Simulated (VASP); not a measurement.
# In6O (Pm-3m) in VASP: further runs

In6O is run at these levels: PBE; tasks: single point.

Program: VASP 6.6.1. These are calculated values, not measurements. Logs are shortened: lines on timing, memory, paths and dates and some standing lists are left out, and cuts for length are marked.

### Step 1. The cell of the first run

The structure is cubic, space group Pm-3m (No. 221). The conventional cell has a = 7.823 Å, b = 7.823 Å, c = 7.823 Å, α = 90.00°, β = 90.00°, γ = 90.00°. Within 3.4 Å of In (site symmetry 4mm) lie 1 O at 2.35 Å and 5 In at 3.13 to 3.32 Å. O (site symmetry m-3m) has 6 In at 2.35 Å within 3.1 Å.

The cell was built from a structure type or drawn by symmetry, and may not be a known phase.

### Step 2. Single point, PBE

The input, INCAR:

```
SYSTEM = In6O
PREC = Accurate
ENCUT = 600
EDIFF = 1E-6
ISMEAR = 0
SIGMA = 0.2
LREAL = .FALSE.
LASPH = .TRUE.
NELM = 120
ALGO = Normal
ISIF = 2
LWAVE = .FALSE.
LCHARG = .TRUE.
GGA = PE
LELF = .TRUE.
LVHAR = .TRUE.
NBANDS = 51
GGA_COMPAT = .FALSE.
```

The input, KPOINTS:

```
Automatic mesh
0
G
  3 3 3
  0 0 0
```

The input, POSCAR:

```
In6O
1.0
    7.8230760632      0.0000000000      0.0000000000
    0.0000000000      7.8230760632      0.0000000000
    0.0000000000      0.0000000000      7.8230760632
In O
6 1
Direct
    0.8001689473      0.5000000000      0.5000000000
    0.1998310527      0.5000000000      0.5000000000
    0.5000000000      0.8001689473      0.5000000000
    0.5000000000      0.1998310527      0.5000000000
    0.5000000000      0.5000000000      0.8001689473
    0.5000000000      0.5000000000      0.1998310527
    0.5000000000      0.5000000000      0.5000000000
```

Potentials or basis: VASP PAW PBE potentials, release 64 (In_d, O).

On the command line:

```bash
> cat potpaw_PBE.64/In_d/POTCAR potpaw_PBE.64/O/POTCAR > POTCAR
> mpirun -np 1 vasp_std > vasp.out
```

OUTCAR:

```text
SYSTEM = In6O
   PREC = Accurate
   ENCUT = 600
   EDIFF = 1E-6
   ISMEAR = 0
   LREAL = .FALSE.
   LASPH = .TRUE.
   NELM = 120
   ISIF = 2
   GGA = PE

 ion  position               nearest neighbor table
   1  0.800  0.500  0.500-   7 2.35   2 3.13   4 3.32   5 3.32   6 3.32   3 3.32
   2  0.200  0.500  0.500-   7 2.35   1 3.13   4 3.32   5 3.32   6 3.32   3 3.32
   3  0.500  0.800  0.500-   7 2.35   4 3.13   1 3.32   5 3.32   6 3.32   2 3.32
   4  0.500  0.200  0.500-   7 2.35   3 3.13   1 3.32   5 3.32   6 3.32   2 3.32
   5  0.500  0.500  0.800-   7 2.35   6 3.13   3 3.32   4 3.32   1 3.32   2 3.32
   6  0.500  0.500  0.200-   7 2.35   5 3.13   3 3.32   4 3.32   1 3.32   2 3.32
   7  0.500  0.500  0.500-   1 2.35   2 2.35   3 2.35   4 2.35   5 2.35   6 2.35

  LATTYP: Found a simple cubic cell.
 ALAT       =     7.8230760632

  Lattice vectors:

 A1 = (   7.8230760632,   0.0000000000,   0.0000000000)
 A2 = (   0.0000000000,   7.8230760632,   0.0000000000)
 A3 = (   0.0000000000,   0.0000000000,   7.8230760632)

Analysis of symmetry for initial positions (statically):
=====================================================================
 Subroutine PRICEL returns:
 Original cell was already a primitive cell.

 Routine SETGRP: Setting up the symmetry group for a
 simple cubic supercell.

 Subroutine GETGRP returns: Found 48 space group operations
 (whereof 48 operations were pure point group operations)
 out of a pool of 48 trial point group operations.

The static configuration has the point symmetry O_h .

Analysis of symmetry for dynamics (positions and initial velocities):
=====================================================================
 Subroutine PRICEL returns:
 Original cell was already a primitive cell.

 Routine SETGRP: Setting up the symmetry group for a
 simple cubic supercell.

 Subroutine GETGRP returns: Found 48 space group operations
 (whereof 48 operations were pure point group operations)
 out of a pool of 48 trial point group operations.

The dynamic configuration has the point symmetry O_h .

 Subroutine INISYM returns: Found 48 space group operations
 (whereof 48 operations are pure point group operations),
 and found     1 'primitive' translations

----------------------------------------------------------------------------------------

                                     Primitive cell

  volume of cell :     478.7763

  direct lattice vectors                    reciprocal lattice vectors
     7.823076063  0.000000000  0.000000000     0.127826956  0.000000000  0.000000000
     0.000000000  7.823076063  0.000000000     0.000000000  0.127826956  0.000000000
     0.000000000  0.000000000  7.823076063     0.000000000  0.000000000  0.127826956

  length of vectors
     7.823076063  7.823076063  7.823076063     0.127826956  0.127826956  0.127826956

  position of ions in fractional coordinates (direct lattice)
     0.800168947  0.500000000  0.500000000
     0.199831053  0.500000000  0.500000000
     0.500000000  0.800168947  0.500000000
     0.500000000  0.199831053  0.500000000
     0.500000000  0.500000000  0.800168947
     0.500000000  0.500000000  0.199831053
     0.500000000  0.500000000  0.500000000

  ion indices of the primitive-cell ions
   primitive index   ion index
                 1           1
                 2           2
                 3           3
                 4           4
                 5           5
                 6           6
                 7           7

----------------------------------------------------------------------------------------

 KPOINTS: Automatic mesh

Automatic generation of k-mesh.
 Grid dimensions read from file:
 generate k-points for:    3    3    3

 Generating k-lattice:

  Cartesian coordinates                     Fractional coordinates (reciprocal lattice)
     0.042608985  0.000000000  0.000000000     0.333333333  0.000000000  0.000000000
     0.000000000  0.042608985  0.000000000     0.000000000  0.333333333  0.000000000
     0.000000000  0.000000000  0.042608985     0.000000000  0.000000000  0.333333333

  Length of vectors
     0.042608985  0.042608985  0.042608985

  Shift w.r.t. Gamma in fractional coordinates (k-lattice)
     0.000000000  0.000000000  0.000000000

 Subroutine IBZKPT returns following result:
 ===========================================

 Found      4 irreducible k-points:

 Following reciprocal coordinates:
            Coordinates               Weight
  0.000000  0.000000  0.000000      1.000000
  0.333333  0.000000  0.000000      6.000000
  0.333333  0.333333  0.000000     12.000000
  0.333333  0.333333  0.333333      8.000000
   k-points           NKPTS =      4   k-points in BZ     NKDIM =      4   number of bands    NBANDS=     51
   number of dos      NEDOS =    301   number of ions     NIONS =      7
   total plane-waves  NPLWV = 262144
   dimension x,y,z NGX =    64 NGY =   64 NGZ =   64
   dimension x,y,z NGXF=   128 NGYF=  128 NGZF=  128
   ions per type =               6   1
   NGX,Y,Z   is equivalent  to a cutoff of  13.60, 13.60, 13.60 a.u.
   NGXF,Y,Z  is equivalent  to a cutoff of  27.20, 27.20, 27.20 a.u.
 SYSTEM =  In6O
   PREC   = accura    normal or accurate (medium, high low for compatibility)
   ISTART =      0    job   : 0-new  1-cont  2-samecut
   ICHARG =      2    charge: 1-file 2-atom 10-const
   ISPIN  =      1    spin polarized calculation?
   LNONCOLLINEAR =      F non collinear calculations
   LSORBIT =      F    spin-orbit coupling
   LASPH  =      T    aspherical Exc in radial PAW
   ENCUT  =  600.0 eV  44.10 Ry    6.64 a.u.  15.62 15.62 15.62*2*pi/ulx,y,z
   NELM   =    120;   NELMIN=  2; NELMDL= -5     # of ELM steps
   EDIFF  = 0.1E-05   stopping-criterion for ELM
   LREAL  =      F    real-space projection
   EDIFFG = 0.1E-04   stopping-criterion for IOM
   NSW    =      0    number of steps for IOM
   IBRION =     -1    ionic relax: 0-MD 1-quasi-New 2-CG
   NFREE  =      0    steps in history (QN), initial steepest desc. (CG)
   ISIF   =      2    stress and relaxation
   ISYM   =      2    0-nonsym 1-usesym 2-fastsym
   POTIM  = 0.5000    time-step for ionic-motion
   TEBEG  =    0.0;   TEEND  =   0.0 temperature during run
   PSTRESS=    0.0 pullay stress
   NELECT =      84.0000    total number of electrons
   NUPDOWN=      -1.0000    fix difference up-down
   EMIN   =  10.00;   EMAX   =-10.00  energy-range for DOS
   EFERMI =   0.00;   METHOD = LEGACY
   ISMEAR =     0;   SIGMA  =   0.20  broadening in eV -4-tet -1-fermi 0-gaus
   EFERMI_NEDOS =   21; number of points for ismear=-14 and -15
   IALGO  =     38    algorithm
   IMIX   =      4    mixing-type and parameters
     AMIX     =   0.40;   BMIX     =  1.00
     AMIX_MAG =   1.60;   BMIX_MAG =  1.00
  volume/ion in A,a.u.               =      68.40       461.56
  Fermi-wavevector in a.u.,A,eV,Ry     =   0.916482  1.731899 11.428055  0.839938
  Thomas-Fermi vector in A             =   2.041342
   LORBIT       =      0    0 simple, 1 ext, 2 COOP (PROOUT), +10 PAW based schemes
   GGA     = PE    functional components
   LHFCALC =     F    Hartree Fock is set to
   AEXX    =    0.0000 exact exchange contribution
   IVDW    =     0    specifies the selected vdW correction
   LEPSILON=     F    determine dielectric tensor
   LRPA    =     F    only Hartree local field effects (RPA)
 non-spin polarized calculation
 Gauss-broadening in eV      SIGMA  =   0.20
  energy-cutoff  :      600.00
  volume of cell :      478.78
 maximum number of plane-waves:     16019
 NGX is ok and might be reduce to    64
   NGX = 31   NGY = 31   NGZ = 31

 number of electron      83.9999983 magnetization

 Free energy of the ion-electron system (eV)
  ---------------------------------------------------
  ext. energy  EPLUGINS =         0.00000000
  ---------------------------------------------------
  free energy    TOTEN  =       -18.31941999 eV

  energy without entropy =      -18.16547271  energy(sigma->0) =      -18.24244635

 E-fermi :  -0.1608     XC(G=0):  -5.1809

 val. band max:       -0.1630754634   @ k =   0.3333   0.3333   0.0000
 cond. band min:      -0.1538341093   @ k =   0.3333   0.3333   0.0000
 fundamental gap:      0.0092413541
 Fermi energy:        -0.1608179680

 k-point     1 :       0.0000    0.0000    0.0000
  band No.  band energies     occupation
      1     -19.2638      2.00000
      2     -14.6738      2.00000
      3     -14.6738      2.00000
      4     -14.6738      2.00000
      5     -14.6242      2.00000
      6     -14.6242      2.00000
[... 43 lines left out ...]
     50       1.5673      0.00000
     51       3.2945      0.00000

 k-point     2 :       0.3333    0.0000    0.0000
  band No.  band energies     occupation
      1     -19.2609      2.00000
      2     -14.7491      2.00000
      3     -14.6727      2.00000
      4     -14.6727      2.00000
      5     -14.6472      2.00000
      6     -14.6472      2.00000
[... 43 lines left out ...]
     50       2.6274      0.00000
     51       3.4338      0.00000

 k-point     3 :       0.3333    0.3333    0.0000
  band No.  band energies     occupation
      1     -19.2579      2.00000
      2     -14.7431      2.00000
      3     -14.7396      2.00000
      4     -14.6904      2.00000
      5     -14.6721      2.00000
      6     -14.6641      2.00000
[... 43 lines left out ...]
     50       2.7412      0.00000
     51       3.6078      0.00000

 k-point     4 :       0.3333    0.3333    0.3333
  band No.  band energies     occupation
      1     -19.2550      2.00000
      2     -14.7356      2.00000
      3     -14.7356      2.00000
      4     -14.7289      2.00000
      5     -14.6916      2.00000
      6     -14.6916      2.00000
[... 43 lines left out ...]
     50       3.3866      0.00000
     51       3.7023      0.00000

------------------------ aborting loop because EDIFF is reached ----------------------------------------

  FORCE on cell =-STRESS in cart. coord.  units (eV):
  Direction    XX          YY          ZZ          XY          YZ          ZX
  --------------------------------------------------------------------------------------
  -------------------------------------------------------------------------------------
  Total        1.7872389      1.7872389      1.7872389     -0.0000000     -0.0000000      0.0000000
  in kB        5.9808171      5.9808171      5.9808171     -0.0000000     -0.0000000      0.0000000
  external PRESSURE =       5.9808171 kB  Pullay stress =       0.0000000 kB

 VOLUME and BASIS-vectors are now :
 -----------------------------------------------------------------------------
  energy-cutoff  :      600.00
  volume of cell :      478.78
      direct lattice vectors                 reciprocal lattice vectors
     7.823076063  0.000000000  0.000000000     0.127826956  0.000000000  0.000000000
     0.000000000  7.823076063  0.000000000     0.000000000  0.127826956  0.000000000
     0.000000000  0.000000000  7.823076063     0.000000000  0.000000000  0.127826956

 POSITION                                       TOTAL-FORCE (eV/Angst)
 -----------------------------------------------------------------------------------
      6.25978      3.91154      3.91154         0.040621     -0.000000     -0.000000
      1.56329      3.91154      3.91154        -0.040621      0.000000     -0.000000
      3.91154      6.25978      3.91154        -0.000000      0.040621     -0.000000
      3.91154      1.56329      3.91154         0.000000     -0.040621     -0.000000
      3.91154      3.91154      6.25978        -0.000000     -0.000000      0.040621
      3.91154      3.91154      1.56329         0.000000      0.000000     -0.040621
      3.91154      3.91154      3.91154         0.000000     -0.000000     -0.000000
 -----------------------------------------------------------------------------------
    total drift:                                0.000000     -0.000000     -0.000000

  FREE ENERGIE OF THE ION-ELECTRON SYSTEM (eV)
  ---------------------------------------------------
  free  energy   TOTEN  =       -18.3194199895 eV

  energy  without entropy=      -18.1654727136  energy(sigma->0) =      -18.24244635
```

Wall time 6.8 min (1 thread of Intel Xeon 8259CL, shared host); peak memory 0.58 GiB.

What came out:

- Free energy: -18.3194 eV
- Pressure: 0.6 GPa
- Largest force: 0.041 eV/Å
- Band gap on the k mesh: zero (bands 42 and 43 overlap by 0.85 eV)

Forces in eV/Å, atoms in the order of the input:
```
In   0.041  0.000  0.000
In  -0.041  0.000  0.000
In   0.000  0.041  0.000
In   0.000 -0.041  0.000
In   0.000  0.000  0.041
In   0.000  0.000 -0.041
O    0.000  0.000  0.000
```

Caveat: spin-orbit coupling is left out, which moves the levels of the heavy elements.

### Step 3. Single point, PBE

This run uses another cell than the first one, of 49.39 Å³/atom.

The input, INCAR:

```
SYSTEM = In6O
PREC = Accurate
ENCUT = 600
EDIFF = 1E-6
ISMEAR = 0
SIGMA = 0.2
LREAL = .False.
LASPH = .True.
NELM = 120
ALGO = Normal
ISIF = 2
LWAVE = .False.
LCHARG = .False.
GGA = PE
NBANDS = 51
GGA_COMPAT = .False.
```

The input, KPOINTS:

```
Automatic mesh
0
Gamma
  3 3 3
  0 0 0
```

The input, POSCAR:

```
In6O
1.0
    7.0183077955      0.0000000000      0.0000000000
    0.0000000000      7.0183077955      0.0000000000
    0.0000000000      0.0000000000      7.0183077955
In O
6 1
Direct
    0.0000000000      0.0000000000      0.6952764626
    0.0000000000      0.0000000000      0.3047235374
    0.0000000000      0.6952764626      0.0000000000
    0.0000000000      0.3047235374      0.0000000000
    0.3047235374      0.0000000000      0.0000000000
    0.6952764626      0.0000000000      0.0000000000
    0.5000000000      0.5000000000      0.5000000000
```

Potentials or basis: VASP PAW PBE potentials, release 64 (In_d, O).

On the command line:

```bash
> cat potpaw_PBE.64/In_d/POTCAR potpaw_PBE.64/O/POTCAR > POTCAR
> mpirun -np 1 vasp_std > vasp.out
```

Run time: 3.2 min. Hardware: 1 thread of Intel Xeon 8259CL, shared host; peak memory 0.45 GiB.

It converged, with:

| Property | Result |
| --- | --- |
| Free energy | -14.7264 eV |
| Pressure | 0.6 GPa |
| Largest force | 0.020 eV/Å |
| Band gap on the k mesh | zero (bands 42 and 43 overlap by 0.83 eV) |

Forces on the atoms (eV/Å):
```
In   0.000  0.000 -0.020
In   0.000  0.000  0.020
In   0.000 -0.020  0.000
In   0.000  0.020  0.000
In   0.020  0.000  0.000
In  -0.020  0.000  0.000
O    0.000  0.000  0.000
```

Levels at points of the mesh, in eV from the Fermi level:
```
           k point  band 39  band 40  band 41  band 42  band 43  band 44
(0.00, 0.00, 0.00)    -0.13    -0.13    -0.13     0.80     0.80     0.80
```

Caveat: spin-orbit coupling is left out, which moves the levels of the heavy elements.

### Step 4. Single point, PBE

This run uses another cell than the first one, of 49.68 Å³/atom.

The input, INCAR:

```
PREC = Accurate
ENCUT = 600
EDIFF = 1E-6
ISMEAR = 0
SIGMA = 0.2
LREAL = False
LASPH = True
NELM = 120
ALGO = Normal
ISIF = 2
LWAVE = False
LCHARG = True
GGA = PE
LELF = True
LVHAR = True
NBANDS = 51
GGA_COMPAT = False
```

The input, KPOINTS:

```
regular mesh
0
Gamma
  3 3 3
```

The input, POSCAR:

```
In6O
1.0
    7.0322338201      0.0000000000      0.0000000000
    0.0000000000      7.0322338201      0.0000000000
    0.0000000000      0.0000000000      7.0322338201
In O
6 1
Direct
    0.5000000000      0.5000000000      0.1953612403
    0.5000000000      0.5000000000      0.8046387597
    0.1953612403      0.5000000000      0.5000000000
    0.8046387597      0.5000000000      0.5000000000
    0.5000000000      0.1953612403      0.5000000000
    0.5000000000      0.8046387597      0.5000000000
    0.0000000000      0.0000000000      0.0000000000
```

On the command line:

```bash
> cat potpaw_PBE.64/In_d/POTCAR potpaw_PBE.64/O/POTCAR > POTCAR
> mpirun -np 1 vasp_std > vasp.out
```

Wall time 2.8 min (1 thread of Intel Xeon 8259CL, shared host); peak memory 0.45 GiB.

It converged, with:

```
Free energy            : -14.7333 eV
Pressure               : 0.5 GPa
Largest force          : 0.020 eV/Å
Band gap on the k mesh : zero (bands 42 and 43 overlap by 0.83 eV)
```

Forces on the atoms (eV/Å):
```
In   0.000  0.000 -0.020
In   0.000  0.000  0.020
In  -0.020  0.000  0.000
In   0.020  0.000  0.000
In   0.000 -0.020  0.000
In   0.000  0.020  0.000
O    0.000  0.000  0.000
```

Levels at points of the mesh, in eV from the Fermi level:
```
           k point  band 39  band 40  band 41  band 42  band 43  band 44
(0.00, 0.00, 0.00)    -0.13    -0.13    -0.13     0.80     0.80     0.80
```

Caveat: spin-orbit coupling is left out, which moves the levels of the heavy elements.

### Step 5. The runs side by side

| cell | gap on the mesh (eV) | pressure (GPa) | largest force (eV/Å) |
| --- | --- | --- | --- |
| a = 7.823 Å, 7 atoms, atomic positions A | none | 0.6 | 0.04 |
| a = 7.018 Å, 7 atoms, atomic positions B | none | 0.6 | 0.02 |
| a = 7.032 Å, 7 atoms, atomic positions B | none | 0.5 | 0.02 |

Alike in all rows: task single point; level PBE; potentials or basis VASP PAW PBE potentials, release 64 (In_d, O); no spin polarisation; k mesh 3 × 3 × 3; cutoff (eV) 600; smearing gaussian 0.2 eV.

Caveats: spin-orbit coupling is left out, which moves the levels of the heavy elements.

Absolute energies hang on the potentials; compare differences alone.
